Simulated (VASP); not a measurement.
# B (Pmmn) in VASP: settings compared

B is run at these levels: RPBE, PBE; tasks: relaxation of cell and atoms, single point.

Program: VASP 6.6.1. These are calculated values, not measurements. Logs are shortened: lines on timing, memory, paths and dates and some standing lists are left out, and cuts for length are marked.

## Step 1: The cell of the first run

Symmetry: Pmmn, No. 59, orthorhombic system. The conventional cell has a = 1.625 Å, b = 2.866 Å, c = 3.914 Å, α = 90.00°, β = 90.00°, γ = 90.00°. Within 2.2 Å of B (site symmetry mm2) lie 6 B at 1.62 to 1.86 Å.

## Step 2: Relaxation of cell and atoms, RPBE

The input, INCAR:

```
SYSTEM = B
PREC     = Accurate       ! precision mode
ENCUT    = 500            ! plane-wave cutoff, eV
EDIFF    = 1E-7           ! SCF threshold, eV
ISMEAR   = -1             ! smearing method
SIGMA    = 0.05           ! smearing width, eV
LREAL    = .FALSE.        ! projectors in reciprocal space
LASPH    = .TRUE.         ! aspherical terms in the spheres
NELM     = 120            ! most SCF steps
ALGO     = Normal         ! electronic algorithm
ISIF     = 3              ! what is computed and relaxed
LWAVE    = .FALSE.        ! write WAVECAR
LCHARG   = .FALSE.        ! write CHGCAR
GGA      = RP             ! functional
IBRION   = 2              ! ionic algorithm
NSW      = 60             ! ionic steps
EDIFFG   = -0.01          ! ionic threshold
GGA_COMPAT= .FALSE.      
NELMIN   = 4
```

The input, KPOINTS:

```
Automatic mesh
0
G
  16 9 7
  0 0 0
```

The input, POSCAR:

```
B
1.0
    1.6245600000      0.0000000000      0.0000000000
    0.0000000000      2.8661500000      0.0000000000
    0.0000000000      0.0000000000      3.9144000000
B
2
Direct
    0.0000000000      0.5000000000      0.6092600000
    0.5000000000      0.0000000000      0.3907400000
```

Potentials or basis: VASP PAW PBE potentials, release 64 (B).

Run with:

```
cat potpaw_PBE.64/B/POTCAR > POTCAR
mpirun -np 1 vasp_std > vasp.out
```

OUTCAR:

```text
SYSTEM = B
   PREC = Accurate
   ENCUT = 500
   EDIFF = 1E-7
   ISMEAR = -1
   LREAL = .FALSE.
   LASPH = .TRUE.
   NELM = 120
   ISIF = 3
   GGA = RP
   IBRION = 2
   NSW = 60
   EDIFFG = -0.01
   NELMIN = 4

 ion  position               nearest neighbor table
   1  0.000  0.500  0.609-   2 1.86   2 1.86   2 1.86   2 1.86
   2  0.500  0.000  0.391-   1 1.86   1 1.86   1 1.86   1 1.86

  LATTYP: Found a simple orthorhombic cell.
 ALAT       =     1.6245600000
 B/A-ratio  =     1.7642623233
 C/A-ratio  =     2.4095139607

  Lattice vectors:

 A1 = (   1.6245600000,   0.0000000000,   0.0000000000)
 A2 = (   0.0000000000,   2.8661500000,   0.0000000000)
 A3 = (   0.0000000000,   0.0000000000,   3.9144000000)

Analysis of symmetry for initial positions (statically):
=====================================================================
 Subroutine PRICEL returns:
 Original cell was already a primitive cell.

 Routine SETGRP: Setting up the symmetry group for a
 simple orthorhombic supercell.

 Subroutine GETGRP returns: Found  8 space group operations
 (whereof  4 operations were pure point group operations)
 out of a pool of  8 trial point group operations.

The static configuration has the point symmetry C_2v.
 The point group associated with its full space group is D_2h.

Analysis of symmetry for dynamics (positions and initial velocities):
=====================================================================
 Subroutine PRICEL returns:
 Original cell was already a primitive cell.

 Routine SETGRP: Setting up the symmetry group for a
 simple orthorhombic supercell.

 Subroutine GETGRP returns: Found  8 space group operations
 (whereof  4 operations were pure point group operations)
 out of a pool of  8 trial point group operations.

The dynamic configuration has the point symmetry C_2v.
 The point group associated with its full space group is D_2h.

 Subroutine INISYM returns: Found  8 space group operations
 (whereof  4 operations are pure point group operations),
 and found     1 'primitive' translations

----------------------------------------------------------------------------------------

                                     Primitive cell

  volume of cell :      18.2264

  direct lattice vectors                    reciprocal lattice vectors
     1.624560000  0.000000000  0.000000000     0.615551288  0.000000000  0.000000000
     0.000000000  2.866150000  0.000000000     0.000000000  0.348900092  0.000000000
     0.000000000  0.000000000  3.914400000     0.000000000  0.000000000  0.255466994

  length of vectors
     1.624560000  2.866150000  3.914400000     0.615551288  0.348900092  0.255466994

  position of ions in fractional coordinates (direct lattice)
     0.000000000  0.500000000  0.609260000
     0.500000000  0.000000000  0.390740000

  ion indices of the primitive-cell ions
   primitive index   ion index
                 1           1
                 2           2

----------------------------------------------------------------------------------------

 KPOINTS: Automatic mesh

Automatic generation of k-mesh.
 Grid dimensions read from file:
 generate k-points for:   16    9    7

 Generating k-lattice:

  Cartesian coordinates                     Fractional coordinates (reciprocal lattice)
     0.038471955  0.000000000  0.000000000     0.062500000  0.000000000  0.000000000
     0.000000000  0.038766677  0.000000000     0.000000000  0.111111111  0.000000000
     0.000000000  0.000000000  0.036495285     0.000000000  0.000000000  0.142857143

  Length of vectors
     0.038471955  0.038766677  0.036495285

  Shift w.r.t. Gamma in fractional coordinates (k-lattice)
     0.000000000  0.000000000  0.000000000

 Subroutine IBZKPT returns following result:
 ===========================================

 Found    180 irreducible k-points:

 Following reciprocal coordinates:
            Coordinates               Weight
  0.000000  0.000000  0.000000      1.000000
  0.062500  0.000000  0.000000      2.000000
  0.125000  0.000000  0.000000      2.000000
  0.187500  0.000000  0.000000      2.000000
  0.250000  0.000000  0.000000      2.000000
  0.312500  0.000000  0.000000      2.000000
[... 16 lines left out ...]
  0.250000  0.222222  0.000000      4.000000
  0.312500  0.222222  0.000000      4.000000
 [... further k-points ...]
   k-points           NKPTS =    180   k-points in BZ     NKDIM =    180   number of bands    NBANDS=      7
   number of dos      NEDOS =    301   number of ions     NIONS =      2
   total plane-waves  NPLWV =   8640
   dimension x,y,z NGX =    12 NGY =   24 NGZ =   30
   dimension x,y,z NGXF=    24 NGYF=   48 NGZF=   60
   ions per type =               2
   NGX,Y,Z   is equivalent  to a cutoff of  12.28, 13.92, 12.74 a.u.
   NGXF,Y,Z  is equivalent  to a cutoff of  24.56, 27.84, 25.48 a.u.
 SYSTEM =  B
   PREC   = accura    normal or accurate (medium, high low for compatibility)
   ISTART =      0    job   : 0-new  1-cont  2-samecut
   ICHARG =      2    charge: 1-file 2-atom 10-const
   ISPIN  =      1    spin polarized calculation?
   LNONCOLLINEAR =      F non collinear calculations
   LSORBIT =      F    spin-orbit coupling
   LASPH  =      T    aspherical Exc in radial PAW
   ENCUT  =  500.0 eV  36.75 Ry    6.06 a.u.   2.96  5.23  7.14*2*pi/ulx,y,z
   NELM   =    120;   NELMIN=  4; NELMDL= -5     # of ELM steps
   EDIFF  = 0.1E-06   stopping-criterion for ELM
   LREAL  =      F    real-space projection
   EDIFFG = -.1E-01   stopping-criterion for IOM
   NSW    =     60    number of steps for IOM
   IBRION =      2    ionic relax: 0-MD 1-quasi-New 2-CG
   NFREE  =      1    steps in history (QN), initial steepest desc. (CG)
   ISIF   =      3    stress and relaxation
   ISYM   =      2    0-nonsym 1-usesym 2-fastsym
   POTIM  = 0.5000    time-step for ionic-motion
   TEBEG  =    0.0;   TEEND  =   0.0 temperature during run
   PSTRESS=    0.0 pullay stress
   NELECT =       6.0000    total number of electrons
   NUPDOWN=      -1.0000    fix difference up-down
   EMIN   =  10.00;   EMAX   =-10.00  energy-range for DOS
   EFERMI =   0.00;   METHOD = LEGACY
   ISMEAR =    -1;   SIGMA  =   0.05  broadening in eV -4-tet -1-fermi 0-gaus
   EFERMI_NEDOS =   21; number of points for ismear=-14 and -15
   IALGO  =     38    algorithm
   IMIX   =      4    mixing-type and parameters
     AMIX     =   0.40;   BMIX     =  1.00
     AMIX_MAG =   1.60;   BMIX_MAG =  1.00
  volume/ion in A,a.u.               =       9.11        61.50
  Fermi-wavevector in a.u.,A,eV,Ry     =   1.130382  2.136113 17.385032  1.277764
  Thomas-Fermi vector in A             =   2.267078
   LORBIT       =      0    0 simple, 1 ext, 2 COOP (PROOUT), +10 PAW based schemes
   GGA     = RP    functional components
   LHFCALC =     F    Hartree Fock is set to
   AEXX    =    0.0000 exact exchange contribution
   IVDW    =     0    specifies the selected vdW correction
   LEPSILON=     F    determine dielectric tensor
   LRPA    =     F    only Hartree local field effects (RPA)
 conjugate gradient relaxation of ions
 non-spin polarized calculation
  energy-cutoff  :      500.00
  volume of cell :       18.23
 maximum number of plane-waves:       488
 NGX is ok and might be reduce to    12

--------------------------------------- Ionic step        1  -------------------------------------------

 number of electron       6.0000000 magnetization

 Free energy of the ion-electron system (eV)
  ---------------------------------------------------
  ext. energy  EPLUGINS =         0.00000000
  ---------------------------------------------------
  free energy    TOTEN  =       -11.86969069 eV

  energy without entropy =      -11.86655622  energy(sigma->0) =      -11.86812345

------------------------ aborting loop because EDIFF is reached ----------------------------------------

  FORCE on cell =-STRESS in cart. coord.  units (eV):
  Direction    XX          YY          ZZ          XY          YZ          ZX
  --------------------------------------------------------------------------------------
  -------------------------------------------------------------------------------------
  Total        0.3584658      0.5599145      0.2255679      0.0000000      0.0000000      0.0000000
  in kB       31.5107271     49.2189609     19.8284134      0.0000000      0.0000000      0.0000000
  external PRESSURE =      33.5193671 kB  Pullay stress =       0.0000000 kB
[... 89 lines left out ...]
  FREE ENERGIE OF THE ION-ELECTRON SYSTEM (eV)
  ---------------------------------------------------
  free  energy   TOTEN  =       -11.8736819515 eV

  energy  without entropy=      -11.8706263291  energy(sigma->0) =      -11.87215414

 E-fermi :   4.0600     XC(G=0): -10.0257

 val. band max:        4.0219501555   @ k =   0.1250   0.2222   0.2857
 cond. band min:       4.0908298681   @ k =   0.0625   0.0000   0.2857
 fundamental gap:      0.0688797126
 Fermi energy:         4.0600309489

 k-point     1 :       0.0000    0.0000    0.0000
  band No.  band energies     occupation
      1     -11.7736      2.00000
      2      -1.8296      2.00000
      3      -0.9758      2.00000
      4       1.7243      2.00000
      5       6.8559      0.00000
      6      11.8319      0.00000
      7      15.2709      0.00000
[... 221 lines left out ...]
 k-point    24 :       0.3125    0.2222    0.0000
  band No.  band energies     occupation
      1      -7.2578      2.00000
      2      -0.6325      2.00000
      3       3.1507      2.00000
      4       7.1156      0.00000
      5      10.5142      0.00000
      6      12.4896      0.00000
      7      16.2917      0.00000

 [... further k-points ...]

[... ionic steps 4 to 26 ...]

--------------------------------------- Ionic step       27  -------------------------------------------

 number of electron       6.0000000 magnetization

------------------------ aborting loop because EDIFF is reached ----------------------------------------
[... 67 lines left out ...]
--------------------------------------- Ionic step       29  -------------------------------------------

 number of electron       6.0000000 magnetization

 Free energy of the ion-electron system (eV)
  ---------------------------------------------------
  ext. energy  EPLUGINS =         0.00000000
  ---------------------------------------------------
  free energy    TOTEN  =       -11.88464680 eV

  energy without entropy =      -11.88190139  energy(sigma->0) =      -11.88327409

 E-fermi :   3.3955     XC(G=0):  -9.5174

 val. band max:        3.3426751611   @ k =   0.1875   0.1111   0.0000
 cond. band min:       3.3987001800   @ k =   0.1875   0.2222   0.0000
 fundamental gap:      0.0560250190
 Fermi energy:         3.3955131127

 k-point     1 :       0.0000    0.0000    0.0000
  band No.  band energies     occupation
      1     -12.3795      2.00000
      2      -2.8598      2.00000
      3      -1.5841      2.00000
      4       1.3758      2.00000
      5       6.3015      0.00000
      6      11.0557      0.00000
      7      13.4731      0.00000
[... 221 lines left out ...]
 k-point    24 :       0.3125    0.2222    0.0000
  band No.  band energies     occupation
      1      -7.8786      2.00000
      2      -1.2792      2.00000
      3       2.2882      2.00000
      4       6.6589      0.00000
      5       9.7639      0.00000
      6      11.7774      0.00000
      7      15.6884      0.00000

 [... further k-points ...]

------------------------ aborting loop because EDIFF is reached ----------------------------------------

  FORCE on cell =-STRESS in cart. coord.  units (eV):
  Direction    XX          YY          ZZ          XY          YZ          ZX
  --------------------------------------------------------------------------------------
  -------------------------------------------------------------------------------------
  Total        0.0174737     -0.0194510      0.0181527      0.0000000      0.0000000      0.0000000
  in kB        1.3725629     -1.5278834      1.4259006      0.0000000      0.0000000      0.0000000
  external PRESSURE =       0.4235267 kB  Pullay stress =       0.0000000 kB
[... 17 lines left out ...]
  FREE ENERGIE OF THE ION-ELECTRON SYSTEM (eV)
  ---------------------------------------------------
  free  energy   TOTEN  =       -11.8846467960 eV

  energy  without entropy=      -11.8819013853  energy(sigma->0) =      -11.88327409

 reached required accuracy - stopping structural energy minimisation
```

Run time: 2.6 min. Hardware: 1 thread of Intel Xeon (Emerald Rapids), shared host; peak memory 0.13 GiB.

What came out:

- Free energy: -11.8846 eV
- Relaxed volume: 10.20 Å³/atom
- Relaxed cell: a = 1.625 Å, b = 2.894 Å, c = 4.337 Å, α = 90.00°, β = 90.00°, γ = 90.00°
- Space group after relaxing (to 0.1 Å): Pmmn (No. 59)
- Energy gained by relaxing: 7.5 meV/atom
- Ionic steps: 29
- Pressure after relaxing: 0.0 GPa
- Band gap on the k mesh: zero (bands 3 and 4 overlap by 9.93 eV)

The path:
```csv
step,energy change (eV),largest force (eV/Å),pressure (GPa),volume (Å³)
1,0.0000,0.1013,3.35,18.23
2,-0.0026,0.0348,-2.00,18.73
3,-0.0040,0.0137,-0.07,18.54
4,-0.0051,0.0177,0.46,18.65
5,-0.0052,0.0165,0.33,18.63
6,-0.0062,0.0293,0.28,18.71
7,-0.0092,0.0175,0.17,18.95
8,-0.0053,0.3220,0.12,19.42
9,-0.0097,0.0899,0.14,19.06
10,-0.0105,0.1007,-0.20,19.15
11,-0.0106,0.1062,-0.36,19.20
12,-0.0114,0.0749,0.14,19.23
13,-0.0119,0.0241,0.94,19.28
14,-0.0127,0.0022,0.67,19.39
15,-0.0132,0.0468,0.06,19.67
16,-0.0132,0.0401,0.15,19.62
17,-0.0136,0.0211,-0.12,19.74
18,-0.0140,0.0331,-0.82,20.04
19,-0.0142,0.0385,-0.63,20.08
20,-0.0144,0.0500,-0.22,20.15
21,-0.0145,0.0549,-0.05,20.18
22,-0.0146,0.0469,0.01,20.20
23,-0.0148,0.0230,0.17,20.25
24,-0.0148,0.0175,0.21,20.26
25,-0.0149,0.0077,0.15,20.29
26,-0.0149,0.0110,0.03,20.35
27,-0.0149,0.0084,0.10,20.37
28,-0.0149,0.0074,0.12,20.37
29,-0.0150,0.0002,0.04,20.40
```

Final structure:
```xyz
2
Lattice="1.6248 0.0000 0.0000 0.0000 2.8942 0.0000 0.0000 0.0000 4.3373" Properties=species:S:1:pos:R:3 pbc="T T T"
B     0.0000    1.4471    2.6170
B     0.8124    0.0000    1.7204
```

Caveat: the PAW data sets were made with another functional, which shifts forces and pressure a little; this functional lacks dispersion, which binds layers or chains, so the pressure and a relaxed spacing across them are unreliable.

## Step 3: Single point, PBE

This run uses another cell than the first one, of 9.30 Å³/atom.

The input, INCAR:

```
  ALGO = Normal
  EDIFF = 1E-6
  ENCUT = 500
  GGA = PE
  GGA_COMPAT = False
  ISIF = 2
  ISMEAR = -1
  LASPH = True
  LCHARG = True
  LELF = True
  LREAL = False
  LVHAR = True
  LWAVE = False
  NBANDS = 10
  NELM = 120
  PREC = Accurate
  SIGMA = 0.05
```

The input, KPOINTS:

```
k-points
0
Gamma
  16 9 7
```

The input, POSCAR:

```
B
1.0
    1.6353189890      0.0000000000      0.0000000000
    0.0000000000      2.8851316790      0.0000000000
    0.0000000000      0.0000000000      3.9403239343
B
2
Direct
    0.0000000000      0.5000000000      0.6092600000
    0.5000000000      0.0000000000      0.3907400000
```

Potentials or basis: VASP PAW PBE potentials, release 64 (B).

Run with:

```
cat potpaw_PBE.64/B/POTCAR > POTCAR
mpirun -np 1 vasp_std > vasp.out
```

OUTCAR:

```text
EDIFF = 1E-6
   ENCUT = 500
   GGA = PE
   ISIF = 2
   ISMEAR = -1
   LASPH = True
   LREAL = False
   NELM = 120
   PREC = Accurate

 ion  position               nearest neighbor table
   1  0.000  0.500  0.609-   2 1.87   2 1.87   2 1.87   2 1.87
   2  0.500  0.000  0.391-   1 1.87   1 1.87   1 1.87   1 1.87

  LATTYP: Found a simple orthorhombic cell.
 ALAT       =     1.6353189890
 B/A-ratio  =     1.7642623234
 C/A-ratio  =     2.4095139608

  Lattice vectors:
[... 499 lines left out ...]

 [... further k-points ...]

------------------------ aborting loop because EDIFF is reached ----------------------------------------

  FORCE on cell =-STRESS in cart. coord.  units (eV):
  Direction    XX          YY          ZZ          XY          YZ          ZX
  --------------------------------------------------------------------------------------
  -------------------------------------------------------------------------------------
  Total       -0.8823439     -0.1337673     -0.1182047      0.0000000      0.0000000      0.0000000
  in kB      -76.0411075    -11.5281691    -10.1869797      0.0000000      0.0000000      0.0000000
  external PRESSURE =     -32.5854187 kB  Pullay stress =       0.0000000 kB

 VOLUME and BASIS-vectors are now :
 -----------------------------------------------------------------------------
  energy-cutoff  :      500.00
  volume of cell :       18.59
      direct lattice vectors                 reciprocal lattice vectors
     1.635318989  0.000000000  0.000000000     0.611501491  0.000000000  0.000000000
     0.000000000  2.885131679  0.000000000     0.000000000  0.346604631  0.000000000
     0.000000000  0.000000000  3.940323934     0.000000000  0.000000000  0.253786241

 POSITION                                       TOTAL-FORCE (eV/Angst)
 -----------------------------------------------------------------------------------
      0.00000      1.44257      2.40068         0.000000      0.000000     -0.066616
      0.81766      0.00000      1.53964         0.000000      0.000000      0.066616
 -----------------------------------------------------------------------------------
    total drift:                                0.000000      0.000000      0.000000

  FREE ENERGIE OF THE ION-ELECTRON SYSTEM (eV)
  ---------------------------------------------------
  free  energy   TOTEN  =       -12.4519671649 eV

  energy  without entropy=      -12.4488774288  energy(sigma->0) =      -12.45042230
```

stdout:

```text
POSCAR found type information on POSCAR B
 POSCAR found :  1 types and       2 ions
 scaLAPACK will be used
 LDA part: xc-table for (Slater+PW92), standard interpolation
 POSCAR, INCAR and KPOINTS ok, starting setup
 FFT: planning ... GRIDC
 FFT: planning ... GRID_SOFT
 FFT: planning ... GRID
 WAVECAR not read
 entering main loop
```

Run time: 22 s. Hardware: 1 thread of Intel Xeon 8481C, shared host; peak memory 0.14 GiB.

What came out:

| Item | Value |
| --- | --- |
| Free energy | -12.4520 eV |
| Pressure | -3.3 GPa |
| Largest force | 0.067 eV/Å |
| Band gap on the k mesh | zero (bands 3 and 4 overlap by 10.11 eV) |

Forces in eV/Å, atoms in the order of the input:
```
B    0.000  0.000 -0.067
B    0.000  0.000  0.067
```

Levels at points of the mesh, in eV from the Fermi level:
| k point | band 1 | band 2 | band 3 | band 4 | band 5 | band 6 | band 7 | band 8 |
| --- | --- | --- | --- | --- | --- | --- | --- | --- |
| (0.00, 0.00, 0.00) | -15.97 | -5.81 | -5.24 | -2.33 | 2.84 | 8.15 | 11.26 | 16.09 |
| (0.50, 0.00, 0.00) | -6.93 | -6.93 | 6.39 | 6.39 | 7.31 | 7.31 | 10.46 | 10.46 |

Caveat: the stress differs along the axes, from -8 to -1 GPa; this functional lacks dispersion, which binds layers or chains, so the pressure and a relaxed spacing across them are unreliable.

The gap in the log of VASP goes by the Fermi energy; the results here count the filled bands.